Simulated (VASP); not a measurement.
# AlN in VASP: a series of runs

AlN is run at these levels: PBE; tasks: single point.

All numbers are computed with VASP 6.6.1; they aren't measurements. Logs are shortened: lines on timing, memory, paths and dates and some standing lists are left out, and cuts for length are marked.

## 1. The cell of the first run

The cell holds a slab with vacuum, 2 atoms: a = 2.931 Å, b = 2.931 Å, c = 28.000 Å, α = 90.00°, β = 90.00°, γ = 120.00°.

## 2. Single point, PBE

INCAR

```
ALGO = Normal ; DIPOL = 0.5 0.5 0.500
EDIFF = 1E-6 ; ENCUT = 520
GGA = PE ; GGA_COMPAT = False
IDIPOL = 3 ; ISIF = 2
ISMEAR = 0 ; LASPH = True
LCHARG = False ; LDIPOL = True
LREAL = False ; LWAVE = False
NBANDS = 11 ; NELM = 120
NELMDL = -8 ; PREC = Accurate
SIGMA = 0.02
```

KPOINTS

```
k-points
0
Gamma
  9 9 1
```

POSCAR

```
AlN
1.0
    2.9310000000      0.0000000000      0.0000000000
   -1.4655000000      2.5383204585      0.0000000000
    0.0000000000      0.0000000000     28.0000000000
Al N
1 1
Direct
    0.3333333333      0.6666666667      0.5127500000
    0.6666666667      0.3333333333      0.4872500000
```

Potentials or basis: VASP PAW PBE potentials, release 64 (Al, N).

Command:

```sh
$ cat potpaw_PBE.64/Al/POTCAR potpaw_PBE.64/N/POTCAR > POTCAR
$ mpirun -np 1 vasp_std > vasp.out
```

OUTCAR:

```text
EDIFF = 1E-6
   ENCUT = 520
   GGA = PE
   ISIF = 2
   ISMEAR = 0
   LASPH = True
   LREAL = False
   NELM = 120
   NELMDL = -8
   PREC = Accurate

 ion  position               nearest neighbor table
   1  0.333  0.667  0.513-   2 1.84   2 1.84   2 1.84
   2  0.667  0.333  0.487-   1 1.84   1 1.84   1 1.84

  LATTYP: Found a hexagonal cell.
 ALAT       =     2.9310000000
 C/A-ratio  =     9.5530535653

  Lattice vectors:

 A1 = (   2.9310000000,   0.0000000000,   0.0000000000)
 A2 = (  -1.4655000000,   2.5383204585,   0.0000000000)
 A3 = (   0.0000000000,   0.0000000000,  28.0000000000)

Analysis of symmetry for initial positions (statically):
=====================================================================
 Subroutine PRICEL returns:
 Original cell was already a primitive cell.

 Routine SETGRP: Setting up the symmetry group for a
 hexagonal supercell.

 Subroutine GETGRP returns: Found  6 space group operations
 (whereof  6 operations were pure point group operations)
 out of a pool of 24 trial point group operations.

The static configuration has the point symmetry C_3v.

Analysis of symmetry for dynamics (positions and initial velocities):
=====================================================================
 Subroutine PRICEL returns:
 Original cell was already a primitive cell.

 Routine SETGRP: Setting up the symmetry group for a
 hexagonal supercell.

 Subroutine GETGRP returns: Found  6 space group operations
 (whereof  6 operations were pure point group operations)
 out of a pool of 24 trial point group operations.

The dynamic configuration has the point symmetry C_3v.

 Subroutine INISYM returns: Found  6 space group operations
 (whereof  6 operations are pure point group operations),
 and found     1 'primitive' translations

----------------------------------------------------------------------------------------

                                     Primitive cell

  volume of cell :     208.3149

  direct lattice vectors                    reciprocal lattice vectors
     2.931000000  0.000000000  0.000000000     0.341180484  0.196980645  0.000000000
    -1.465500000  2.538320458  0.000000000     0.000000000  0.393961289  0.000000000
     0.000000000  0.000000000 28.000000000     0.000000000  0.000000000  0.035714286

  length of vectors
     2.931000000  2.931000000 28.000000000     0.393961289  0.393961289  0.035714286

  position of ions in fractional coordinates (direct lattice)
     0.333333333  0.666666667  0.512750000
     0.666666667  0.333333333  0.487250000

  ion indices of the primitive-cell ions
   primitive index   ion index
                 1           1
                 2           2

----------------------------------------------------------------------------------------

 KPOINTS: k-points

Automatic generation of k-mesh.
 Grid dimensions read from file:
 generate k-points for:    9    9    1

 Generating k-lattice:

  Cartesian coordinates                     Fractional coordinates (reciprocal lattice)
     0.037908943  0.021886738  0.000000000     0.111111111  0.000000000  0.000000000
     0.000000000  0.043773477  0.000000000     0.000000000  0.111111111  0.000000000
     0.000000000  0.000000000  0.035714286     0.000000000  0.000000000  1.000000000

  Length of vectors
     0.043773477  0.043773477  0.035714286

  Shift w.r.t. Gamma in fractional coordinates (k-lattice)
     0.000000000  0.000000000  0.000000000

 Subroutine IBZKPT returns following result:
 ===========================================

 Found     12 irreducible k-points:

 Following reciprocal coordinates:
            Coordinates               Weight
  0.000000  0.000000  0.000000      1.000000
  0.111111  0.000000  0.000000      6.000000
  0.222222 -0.000000  0.000000      6.000000
  0.333333  0.000000  0.000000      6.000000
  0.444444 -0.000000  0.000000      6.000000
  0.111111  0.111111  0.000000      6.000000
  0.222222  0.111111  0.000000     12.000000
  0.333333  0.111111  0.000000     12.000000
  0.444444  0.111111  0.000000      6.000000
  0.222222  0.222222  0.000000      6.000000
  0.333333  0.222222  0.000000     12.000000
  0.333333  0.333333  0.000000      2.000000
   k-points           NKPTS =     12   k-points in BZ     NKDIM =     12   number of bands    NBANDS=     11
   number of dos      NEDOS =    301   number of ions     NIONS =      2
   total plane-waves  NPLWV = 120960
   dimension x,y,z NGX =    24 NGY =   24 NGZ =  210
   dimension x,y,z NGXF=    48 NGYF=   48 NGZF=  420
   ions per type =               1   1
   NGX,Y,Z   is equivalent  to a cutoff of  13.61, 13.61, 12.47 a.u.
   NGXF,Y,Z  is equivalent  to a cutoff of  27.23, 27.23, 24.94 a.u.
 SYSTEM =  unknown system
   PREC   = accura    normal or accurate (medium, high low for compatibility)
   ISTART =      0    job   : 0-new  1-cont  2-samecut
   ICHARG =      2    charge: 1-file 2-atom 10-const
   ISPIN  =      1    spin polarized calculation?
   LNONCOLLINEAR =      F non collinear calculations
   LSORBIT =      F    spin-orbit coupling
   LASPH  =      T    aspherical Exc in radial PAW
   ENCUT  =  520.0 eV  38.22 Ry    6.18 a.u.   5.45  5.45 52.06*2*pi/ulx,y,z
   NELM   =    120;   NELMIN=  2; NELMDL= -8     # of ELM steps
   EDIFF  = 0.1E-05   stopping-criterion for ELM
   LREAL  =      F    real-space projection
   EDIFFG = 0.1E-04   stopping-criterion for IOM
   NSW    =      0    number of steps for IOM
   IBRION =     -1    ionic relax: 0-MD 1-quasi-New 2-CG
   NFREE  =      0    steps in history (QN), initial steepest desc. (CG)
   ISIF   =      2    stress and relaxation
   ISYM   =      2    0-nonsym 1-usesym 2-fastsym
   POTIM  = 0.5000    time-step for ionic-motion
   TEBEG  =    0.0;   TEEND  =   0.0 temperature during run
   PSTRESS=    0.0 pullay stress
   NELECT =       8.0000    total number of electrons
   NUPDOWN=      -1.0000    fix difference up-down
   EMIN   =  10.00;   EMAX   =-10.00  energy-range for DOS
   EFERMI =   0.00;   METHOD = LEGACY
   ISMEAR =     0;   SIGMA  =   0.02  broadening in eV -4-tet -1-fermi 0-gaus
   EFERMI_NEDOS =   21; number of points for ismear=-14 and -15
   IALGO  =     38    algorithm
   IMIX   =      4    mixing-type and parameters
     AMIX     =   0.40;   BMIX     =  1.00
     AMIX_MAG =   1.60;   BMIX_MAG =  1.00
  volume/ion in A,a.u.               =     104.16       702.89
  Fermi-wavevector in a.u.,A,eV,Ry     =   0.552329  1.043751  4.150697  0.305068
  Thomas-Fermi vector in A             =   1.584721
   LORBIT       =      0    0 simple, 1 ext, 2 COOP (PROOUT), +10 PAW based schemes
   GGA     = PE    functional components
   LHFCALC =     F    Hartree Fock is set to
   AEXX    =    0.0000 exact exchange contribution
   IVDW    =     0    specifies the selected vdW correction
   LEPSILON=     F    determine dielectric tensor
   LRPA    =     F    only Hartree local field effects (RPA)
 non-spin polarized calculation
 Gauss-broadening in eV      SIGMA  =   0.02
  energy-cutoff  :      520.00
  volume of cell :      208.31
 maximum number of plane-waves:      5721
 NGX is ok and might be reduce to    24
   NGX = 11   NGY = 11   NGZ =105

 number of electron       8.0000001 magnetization

 dipolmoment           0.000000      0.000000     -0.171152 electrons x Angstroem

 Free energy of the ion-electron system (eV)
  ---------------------------------------------------
  ext. energy  EPLUGINS =         0.00000000
  ---------------------------------------------------
  free energy    TOTEN  =       -12.24161295 eV

  energy without entropy =      -12.24161295  energy(sigma->0) =      -12.24161295

 E-fermi :  -3.7987     XC(G=0):  -1.6615

 val. band max:       -3.8986065779   @ k =   0.0000   0.0000   0.0000
 cond. band min:      -3.5734893068   @ k =   0.0000   0.0000   0.0000
 fundamental gap:      0.3251172711
 Fermi energy:        -3.7987356284

 k-point     1 :       0.0000    0.0000    0.0000
  band No.  band energies     occupation
      1     -18.3873      2.00000
      2      -8.2507      2.00000
      3      -3.8986      2.00000
      4      -3.8986      2.00000
      5      -3.5735      0.00000
      6      -0.9515      0.00000
      7      -0.3993      0.00000
      8       0.5783      0.00000
      9       1.8677      0.00000
     10       2.9851      0.00000
     11       3.2820      0.00000

 k-point     2 :       0.1111    0.0000    0.0000
  band No.  band energies     occupation
      1     -18.2244      2.00000
      2      -8.0444      2.00000
      3      -4.6846      2.00000
      4      -4.0290      2.00000
      5      -3.2753      0.00000
      6      -0.6601      0.00000
      7      -0.1079      0.00000
      8       0.8736      0.00000
      9       2.1739      0.00000
     10       3.2661      0.00000
     11       3.5793      0.00000

 k-point     3 :       0.2222   -0.0000    0.0000
  band No.  band energies     occupation
      1     -17.7725      2.00000
      2      -7.5265      2.00000
      3      -6.0738      2.00000
      4      -4.3370      2.00000
      5      -2.7577      0.00000
      6       0.1775      0.00000
      7       0.7387      0.00000
      8       1.7175      0.00000
      9       3.0212      0.00000
     10       3.9544      0.00000
     11       4.3814      0.00000
[... 99 lines left out ...]
 k-point    11 :       0.3333    0.2222    0.0000
  band No.  band energies     occupation
      1     -16.4906      2.00000
      2      -8.3425      2.00000
      3      -6.5336      2.00000
      4      -5.0412      2.00000
      5      -1.1426      0.00000
      6       1.0605      0.00000
      7       3.4543      0.00000
      8       4.4823      0.00000
      9       5.0152      0.00000
     10       5.9138      0.00000
     11       6.6611      0.00000

 k-point    12 :       0.3333    0.3333    0.0000
  band No.  band energies     occupation
      1     -16.3578      2.00000
      2      -7.7131      2.00000
      3      -7.6456      2.00000
      4      -4.7985      2.00000
      5      -0.4767      0.00000
      6       0.4869      0.00000
      7       2.9059      0.00000
      8       6.3065      0.00000
      9       6.4718      0.00000
     10       6.7742      0.00000
     11       7.1805      0.00000

------------------------ aborting loop because EDIFF is reached ----------------------------------------

 vacuum level on the upper side and lower side of the slab       (xc-potential included)        -2.057         2.030

  FORCE on cell =-STRESS in cart. coord.  units (eV):
  Direction    XX          YY          ZZ          XY          YZ          ZX
  --------------------------------------------------------------------------------------
  -------------------------------------------------------------------------------------
  Total        3.5403112      3.5403112     -2.6886672      0.0000000      0.0000000      0.0000000
  in kB       27.2290019     27.2290019    -20.6788955      0.0000000      0.0000000      0.0000000
  external PRESSURE =      11.2597028 kB  Pullay stress =       0.0000000 kB

 VOLUME and BASIS-vectors are now :
 -----------------------------------------------------------------------------
  energy-cutoff  :      520.00
  volume of cell :      208.31
      direct lattice vectors                 reciprocal lattice vectors
     2.931000000  0.000000000  0.000000000     0.341180484  0.196980645  0.000000000
    -1.465500000  2.538320458  0.000000000     0.000000000  0.393961289  0.000000000
     0.000000000  0.000000000 28.000000000     0.000000000  0.000000000  0.035714286

 POSITION                                       TOTAL-FORCE (eV/Angst)
 -----------------------------------------------------------------------------------
     -0.00000      1.69221     14.35700         0.000000      0.000000     -3.766803
      1.46550      0.84611     13.64300        -0.000000      0.000000      3.766803
 -----------------------------------------------------------------------------------
    total drift:                               -0.000000      0.000000     -0.000021

  FREE ENERGIE OF THE ION-ELECTRON SYSTEM (eV)
  ---------------------------------------------------
  free  energy   TOTEN  =       -12.2416129529 eV

  energy  without entropy=      -12.2416129529  energy(sigma->0) =      -12.24161295

 vacuum level on the upper side and lower side of the slab        -0.972         3.218
```

Run time: 54 s. Hardware: 1 thread of Intel Xeon 8481C, shared host; peak memory 0.33 GiB.

Results:

| Quantity | Value |
| --- | --- |
| Free energy | -12.2416 eV |
| Largest force | 3.767 eV/Å |
| Band gap on the k mesh | 0.33 eV |

Forces in eV/Å, atoms in the order of the input:
```
Al   0.000  0.000 -3.767
N    0.000  0.000  3.767
```

Levels at points of the mesh, in eV from the valence-band top:
```tsv
k point	band 1	band 2	band 3	band 4	band 5	band 6	band 7	band 8	band 9
(0.00, 0.00, 0.00)	-14.49	-4.35	0.00	0.00	0.33	2.95	3.50	4.48	5.77
```

Caveat: semilocal functionals underestimate gaps, and a narrow one can read as zero.

## 3. Single point, PBE

This run uses another cell than the first one.

INCAR

```
SYSTEM = AlN
  PREC = Accurate
  ENCUT = 520
  EDIFF = 1E-6
  ISMEAR = 0
  SIGMA = 0.02
  LREAL = .False.
  LASPH = .True.
  NELM = 120
  ALGO = Normal
  ISIF = 2
  LWAVE = .False.
  LCHARG = .False.
  LDIPOL = .True.
  IDIPOL = 3
  DIPOL = 0.5 0.5 0.500
  GGA = PE
  NBANDS = 11
  GGA_COMPAT = .False.
  NELMDL = -8
```

KPOINTS

```
Automatic mesh
0
Gamma
  9 9 1
  0 0 0
```

POSCAR

```
AlN
1.0
    2.9820000000      0.0000000000      0.0000000000
   -1.4910000000      2.5824877541      0.0000000000
    0.0000000000      0.0000000000     28.0000000000
Al N
1 1
Direct
    0.3333333333      0.6666666667      0.5153035714
    0.6666666667      0.3333333333      0.4846964286
```

Potentials or basis: VASP PAW PBE potentials, release 64 (Al, N).

Command:

```sh
$ cat potpaw_PBE.64/Al/POTCAR potpaw_PBE.64/N/POTCAR > POTCAR
$ mpirun -np 1 vasp_std > vasp.out
```

Run time: 94 s. Hardware: 1 thread of Intel Xeon 8481C, shared host; peak memory 0.33 GiB.

It converged, with:

```
Free energy            : -11.6911 eV
Largest force          : 4.981 eV/Å
Band gap on the k mesh : zero (filled and empty bands touch)
```

Forces on the atoms (eV/Å):
```
Al   0.000  0.000 -4.981
N    0.000  0.000  4.981
```

Levels at points of the mesh, in eV from the Fermi level:
| k point | band 1 | band 2 | band 3 | band 4 | band 5 | band 6 | band 7 | band 8 | band 9 |
| --- | --- | --- | --- | --- | --- | --- | --- | --- | --- |
| (0.00, 0.00, 0.00) | -14.38 | -4.86 | -0.20 | 0.00 | 0.00 | 2.59 | 3.23 | 4.18 | 5.44 |
